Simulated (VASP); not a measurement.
# KI (P1) in VASP: single point with PBE

Aim: the single point of KI with PBE.

Everything below comes from runs of VASP 6.6.1. Logs are shortened: lines on timing, memory, paths and dates and some standing lists are left out, and cuts for length are marked.

## Step 1: The cell of the first run

The typed cell holds 2 atoms: a = 4.291 Å, b = 4.291 Å, c = 4.291 Å, α = 90.00°, β = 90.00°, γ = 90.00°.

## Step 2: Single point, PBE

Contents of INCAR:

```
SYSTEM = KI
ALGO     = Normal         ! electronic algorithm
EDIFF    = 1E-6           ! SCF threshold, eV
ENCUT    = 520            ! plane-wave cutoff, eV
GGA      = PE             ! functional
ISIF     = 2              ! what is computed and relaxed
ISMEAR   = 0              ! smearing method
LASPH    = .TRUE.         ! aspherical terms in the spheres
LCHARG   = .FALSE.        ! write CHGCAR
LREAL    = .FALSE.        ! projectors in reciprocal space
LWAVE    = .FALSE.        ! write WAVECAR
NBANDS   = 15             ! bands
NELM     = 100            ! most SCF steps
PREC     = Accurate       ! precision mode
SIGMA    = 0.1            ! smearing width, eV
```

Contents of KPOINTS:

```
k-points
0
G
  10 10 10
  0 0 0
```

Contents of POSCAR:

```
KI
1.0
    4.2911966600      0.0000000000      0.0000000000
    0.0000000000      4.2911966600      0.0000000000
    0.0000000000      0.0000000000      4.2911966600
I K
1 1
Direct
    0.5074420000      0.4867770000      0.4926840000
    0.0017920000      0.0069230000      0.0096000000
```

Potentials or basis: VASP PAW PBE potentials, release 64 (I, K_sv).

Started as:

```
$ cat potpaw_PBE.64/I/POTCAR potpaw_PBE.64/K_sv/POTCAR > POTCAR
$ mpirun -np 1 vasp_std > vasp.out
```

OUTCAR:

```text
SYSTEM = KI
   EDIFF = 1E-6
   ENCUT = 520
   GGA = PE
   ISIF = 2
   ISMEAR = 0
   LASPH = .TRUE.
   LREAL = .FALSE.
   NELM = 100
   PREC = Accurate

 ion  position               nearest neighbor table
   1  0.507  0.487  0.493-   2 3.61   2 3.64
   2  0.002  0.007  0.010-   1 3.61   1 3.64

  LATTYP: Found a simple cubic cell.
 ALAT       =     4.2911966600

  Lattice vectors:

 A1 = (   4.2911966600,   0.0000000000,   0.0000000000)
 A2 = (   0.0000000000,   4.2911966600,   0.0000000000)
 A3 = (   0.0000000000,   0.0000000000,   4.2911966600)

Analysis of symmetry for initial positions (statically):
=====================================================================
 Subroutine PRICEL returns:
 Original cell was already a primitive cell.

 Routine SETGRP: Setting up the symmetry group for a
 simple cubic supercell.

 Subroutine GETGRP returns: Found  1 space group operations
 (whereof  1 operations were pure point group operations)
 out of a pool of 48 trial point group operations.

The static configuration has the point symmetry C_1 .

Analysis of symmetry for dynamics (positions and initial velocities):
=====================================================================
 Subroutine PRICEL returns:
 Original cell was already a primitive cell.

 Routine SETGRP: Setting up the symmetry group for a
 simple cubic supercell.

 Subroutine GETGRP returns: Found  1 space group operations
 (whereof  1 operations were pure point group operations)
 out of a pool of 48 trial point group operations.

The dynamic configuration has the point symmetry C_1 .

 Subroutine INISYM returns: Found  1 space group operations
 (whereof  1 operations are pure point group operations),
 and found     1 'primitive' translations

----------------------------------------------------------------------------------------

                                     Primitive cell

  volume of cell :      79.0197

  direct lattice vectors                    reciprocal lattice vectors
     4.291196660  0.000000000  0.000000000     0.233035230  0.000000000  0.000000000
     0.000000000  4.291196660  0.000000000     0.000000000  0.233035230  0.000000000
     0.000000000  0.000000000  4.291196660     0.000000000  0.000000000  0.233035230

  length of vectors
     4.291196660  4.291196660  4.291196660     0.233035230  0.233035230  0.233035230

  position of ions in fractional coordinates (direct lattice)
     0.507442000  0.486777000  0.492684000
     0.001792000  0.006923000  0.009600000

  ion indices of the primitive-cell ions
   primitive index   ion index
                 1           1
                 2           2

----------------------------------------------------------------------------------------

 KPOINTS: k-points

Automatic generation of k-mesh.
 Grid dimensions read from file:
 generate k-points for:   10   10   10

 Generating k-lattice:

  Cartesian coordinates                     Fractional coordinates (reciprocal lattice)
     0.023303523  0.000000000  0.000000000     0.100000000  0.000000000  0.000000000
     0.000000000  0.023303523  0.000000000     0.000000000  0.100000000  0.000000000
     0.000000000  0.000000000  0.023303523     0.000000000  0.000000000  0.100000000

  Length of vectors
     0.023303523  0.023303523  0.023303523

  Shift w.r.t. Gamma in fractional coordinates (k-lattice)
     0.000000000  0.000000000  0.000000000

 Subroutine IBZKPT returns following result:
 ===========================================

 Found    504 irreducible k-points:

 Following reciprocal coordinates:
            Coordinates               Weight
  0.000000  0.000000  0.000000      1.000000
  0.100000  0.000000  0.000000      2.000000
  0.000000  0.100000  0.000000      2.000000
  0.000000  0.000000  0.100000      2.000000
  0.200000  0.000000  0.000000      2.000000
  0.000000  0.200000  0.000000      2.000000
[... 16 lines left out ...]
  0.200000  0.100000  0.000000      2.000000
  0.000000  0.200000  0.100000      2.000000
 [... further k-points ...]
   k-points           NKPTS =    504   k-points in BZ     NKDIM =    504   number of bands    NBANDS=     15
   number of dos      NEDOS =    301   number of ions     NIONS =      2
   total plane-waves  NPLWV =  32768
   dimension x,y,z NGX =    32 NGY =   32 NGZ =   32
   dimension x,y,z NGXF=    64 NGYF=   64 NGZF=   64
   ions per type =               1   1
   NGX,Y,Z   is equivalent  to a cutoff of  12.40, 12.40, 12.40 a.u.
   NGXF,Y,Z  is equivalent  to a cutoff of  24.79, 24.79, 24.79 a.u.
 SYSTEM =  KI
   PREC   = accura    normal or accurate (medium, high low for compatibility)
   ISTART =      0    job   : 0-new  1-cont  2-samecut
   ICHARG =      2    charge: 1-file 2-atom 10-const
   ISPIN  =      1    spin polarized calculation?
   LNONCOLLINEAR =      F non collinear calculations
   LSORBIT =      F    spin-orbit coupling
   LASPH  =      T    aspherical Exc in radial PAW
   ENCUT  =  520.0 eV  38.22 Ry    6.18 a.u.   7.98  7.98  7.98*2*pi/ulx,y,z
   NELM   =    100;   NELMIN=  2; NELMDL= -5     # of ELM steps
   EDIFF  = 0.1E-05   stopping-criterion for ELM
   LREAL  =      F    real-space projection
   EDIFFG = 0.1E-04   stopping-criterion for IOM
   NSW    =      0    number of steps for IOM
   IBRION =     -1    ionic relax: 0-MD 1-quasi-New 2-CG
   NFREE  =      0    steps in history (QN), initial steepest desc. (CG)
   ISIF   =      2    stress and relaxation
   ISYM   =      2    0-nonsym 1-usesym 2-fastsym
   POTIM  = 0.5000    time-step for ionic-motion
   TEBEG  =    0.0;   TEEND  =   0.0 temperature during run
   PSTRESS=    0.0 pullay stress
   NELECT =      16.0000    total number of electrons
   NUPDOWN=      -1.0000    fix difference up-down
   EMIN   =  10.00;   EMAX   =-10.00  energy-range for DOS
   EFERMI =   0.00;   METHOD = LEGACY
   ISMEAR =     0;   SIGMA  =   0.10  broadening in eV -4-tet -1-fermi 0-gaus
   EFERMI_NEDOS =   21; number of points for ismear=-14 and -15
   IALGO  =     38    algorithm
   IMIX   =      4    mixing-type and parameters
     AMIX     =   0.40;   BMIX     =  1.00
     AMIX_MAG =   1.60;   BMIX_MAG =  1.00
  volume/ion in A,a.u.               =      39.51       266.63
  Fermi-wavevector in a.u.,A,eV,Ry     =   0.961324  1.816639 12.573738  0.924144
  Thomas-Fermi vector in A             =   2.090686
   LORBIT       =      0    0 simple, 1 ext, 2 COOP (PROOUT), +10 PAW based schemes
   GGA     = PE    functional components
   LHFCALC =     F    Hartree Fock is set to
   AEXX    =    0.0000 exact exchange contribution
   IVDW    =     0    specifies the selected vdW correction
   LEPSILON=     F    determine dielectric tensor
   LRPA    =     F    only Hartree local field effects (RPA)
 non-spin polarized calculation
 Gauss-broadening in eV      SIGMA  =   0.10
  energy-cutoff  :      520.00
  volume of cell :       79.02
 maximum number of plane-waves:      2176
   NGX = 15   NGY = 15   NGZ = 15

 number of electron      15.9999999 magnetization

 Free energy of the ion-electron system (eV)
  ---------------------------------------------------
  ext. energy  EPLUGINS =         0.00000000
  ---------------------------------------------------
  free energy    TOTEN  =        -5.41735607 eV

  energy without entropy =       -5.41735607  energy(sigma->0) =       -5.41735607

 E-fermi :   1.3375     XC(G=0):  -7.7076

 val. band max:        0.8768101319   @ k =   0.5000   0.0000   0.5000
 cond. band min:       4.2122699522   @ k =   0.0000   0.0000   0.0000
 fundamental gap:      3.3354598203
 Fermi energy:         1.3374958127

 k-point     1 :       0.0000    0.0000    0.0000
  band No.  band energies     occupation
      1     -28.4920      2.00000
      2     -11.9473      2.00000
      3     -11.9456      2.00000
      4     -11.9454      2.00000
      5     -10.2792      2.00000
      6       0.5154      2.00000
      7       0.5168      2.00000
      8       0.5180      2.00000
      9       4.2123      0.00000
     10       5.6485      0.00000
     11       5.6603      0.00000
     12       9.2650      0.00000
     13       9.2777      0.00000
     14       9.2804      0.00000
     15      11.3039      0.00000

 k-point     2 :       0.1000    0.0000    0.0000
  band No.  band energies     occupation
      1     -28.4915      2.00000
      2     -11.9633      2.00000
      3     -11.9455      2.00000
      4     -11.9445      2.00000
      5     -10.2499      2.00000
      6       0.2466      2.00000
      7       0.5230      2.00000
      8       0.5249      2.00000
      9       4.4590      0.00000
     10       5.7300      0.00000
     11       5.8940      0.00000
     12       9.2226      0.00000
     13       9.2388      0.00000
     14       9.3249      0.00000
     15      10.8913      0.00000

 k-point     3 :       0.0000    0.1000    0.0000
  band No.  band energies     occupation
      1     -28.4915      2.00000
      2     -11.9640      2.00000
      3     -11.9449      2.00000
      4     -11.9443      2.00000
      5     -10.2501      2.00000
      6       0.2464      2.00000
      7       0.5238      2.00000
      8       0.5244      2.00000
      9       4.4587      0.00000
     10       5.7206      0.00000
     11       5.9046      0.00000
     12       9.2301      0.00000
     13       9.2406      0.00000
     14       9.3134      0.00000
     15      10.9297      0.00000

 k-point     4 :       0.0000    0.0000    0.1000
  band No.  band energies     occupation
      1     -28.4915      2.00000
      2     -11.9638      2.00000
      3     -11.9451      2.00000
      4     -11.9443      2.00000
      5     -10.2500      2.00000
      6       0.2465      2.00000
      7       0.5237      2.00000
      8       0.5244      2.00000
      9       4.4588      0.00000
     10       5.7236      0.00000
     11       5.9013      0.00000
     12       9.2265      0.00000
     13       9.2410      0.00000
     14       9.3172      0.00000
     15      10.9169      0.00000
[... 307 lines left out ...]
 k-point    22 :       0.0000   -0.1000    0.1000
  band No.  band energies     occupation
      1     -28.4911      2.00000
      2     -11.9693      2.00000
      3     -11.9539      2.00000
      4     -11.9433      2.00000
      5     -10.2235      2.00000
      6       0.1956      2.00000
      7       0.3332      2.00000
      8       0.5328      2.00000
      9       4.6926      0.00000
     10       5.8766      0.00000
     11       6.0409      0.00000
     12       9.0468      0.00000
     13       9.1687      0.00000
     14       9.5002      0.00000
     15      10.9229      0.00000

 k-point    23 :       0.2000    0.1000    0.0000
  band No.  band energies     occupation
      1     -28.4899      2.00000
      2     -12.0054      2.00000
      3     -11.9537      2.00000
      4     -11.9409      2.00000
      5     -10.1540      2.00000
      6      -0.3079      2.00000
      7       0.3228      2.00000
      8       0.5562      2.00000
      9       5.1704      0.00000
     10       6.1025      0.00000
     11       6.6341      0.00000
     12       8.8847      0.00000
     13       9.0120      0.00000
     14       9.6980      0.00000
     15      10.2902      0.00000

 k-point    24 :       0.0000    0.2000    0.1000
  band No.  band energies     occupation
      1     -28.4899      2.00000
      2     -12.0059      2.00000
      3     -11.9534      2.00000
      4     -11.9405      2.00000
      5     -10.1542      2.00000
      6      -0.3073      2.00000
      7       0.3222      2.00000
      8       0.5555      2.00000
      9       5.1694      0.00000
     10       6.0979      0.00000
     11       6.6486      0.00000
     12       8.8879      0.00000
     13       9.0108      0.00000
     14       9.6834      0.00000
     15      10.3161      0.00000

 [... further k-points ...]

------------------------ aborting loop because EDIFF is reached ----------------------------------------

  FORCE on cell =-STRESS in cart. coord.  units (eV):
  Direction    XX          YY          ZZ          XY          YZ          ZX
  --------------------------------------------------------------------------------------
  -------------------------------------------------------------------------------------
  Total        0.2752262      0.2709624      0.2723152     -0.0078386      0.0231929     -0.0066208
  in kB        5.5803970      5.4939465      5.5213749     -0.1589334      0.4702519     -0.1342408
  external PRESSURE =       5.5319061 kB  Pullay stress =       0.0000000 kB

 VOLUME and BASIS-vectors are now :
 -----------------------------------------------------------------------------
  energy-cutoff  :      520.00
  volume of cell :       79.02
      direct lattice vectors                 reciprocal lattice vectors
     4.291196660  0.000000000  0.000000000     0.233035230  0.000000000  0.000000000
     0.000000000  4.291196660  0.000000000     0.000000000  0.233035230  0.000000000
     0.000000000  0.000000000  4.291196660     0.000000000  0.000000000  0.233035230

 POSITION                                       TOTAL-FORCE (eV/Angst)
 -----------------------------------------------------------------------------------
      2.17753      2.08886      2.11420        -0.014614      0.050814      0.043010
      0.00769      0.02971      0.04120         0.014614     -0.050814     -0.043010
 -----------------------------------------------------------------------------------
    total drift:                               -0.000016     -0.000039      0.000108

  FREE ENERGIE OF THE ION-ELECTRON SYSTEM (eV)
  ---------------------------------------------------
  free  energy   TOTEN  =        -5.4173560736 eV

  energy  without entropy=       -5.4173560736  energy(sigma->0) =       -5.41735607
```

Run time: 4.3 min. Hardware: 1 thread of Intel Xeon Platinum 8259CL at 2.50GHz (Skylake/Cascade Lake), shared host; peak memory 0.65 GiB.

Results:

| Item | Value |
| --- | --- |
| Free energy | -5.4174 eV |
| Pressure | 0.6 GPa |
| Largest force | 0.068 eV/Å |
| Band gap on the k mesh | 3.34 eV (least direct gap 3.69 eV) |

Forces on the atoms (eV/Å):
```
I   -0.015  0.051  0.043
K    0.015 -0.051 -0.043
```

Levels at points of the mesh, in eV from the valence-band top:
| k point | band 6 | band 7 | band 8 | band 9 | band 10 | band 11 |
| --- | --- | --- | --- | --- | --- | --- |
| (0.00, 0.00, 0.00) | -0.36 | -0.36 | -0.36 | 3.34 | 4.77 | 4.78 |
| (0.50, 0.00, 0.00) | -2.29 | -0.29 | -0.28 | 5.48 | 6.17 | 7.02 |
| (0.00, 0.50, 0.00) | -2.28 | -0.29 | -0.28 | 5.49 | 6.16 | 7.05 |
| (0.00, 0.00, 0.50) | -2.28 | -0.29 | -0.28 | 5.49 | 6.16 | 7.04 |
| (0.50, 0.50, 0.00) | -1.71 | -1.71 | 0.00 | 3.92 | 5.71 | 6.80 |
| (0.00, 0.50, 0.50) | -1.71 | -1.71 | 0.00 | 3.92 | 5.70 | 6.80 |
| (0.50, 0.00, 0.50) | -1.71 | -1.71 | 0.00 | 3.93 | 5.71 | 6.80 |
| (0.50, 0.50, 0.50) | -1.65 | -1.65 | -1.65 | 5.63 | 5.63 | 5.64 |

Caveat: spin-orbit coupling is left out, which moves the levels of the heavy elements. A k mesh can miss the band edges.
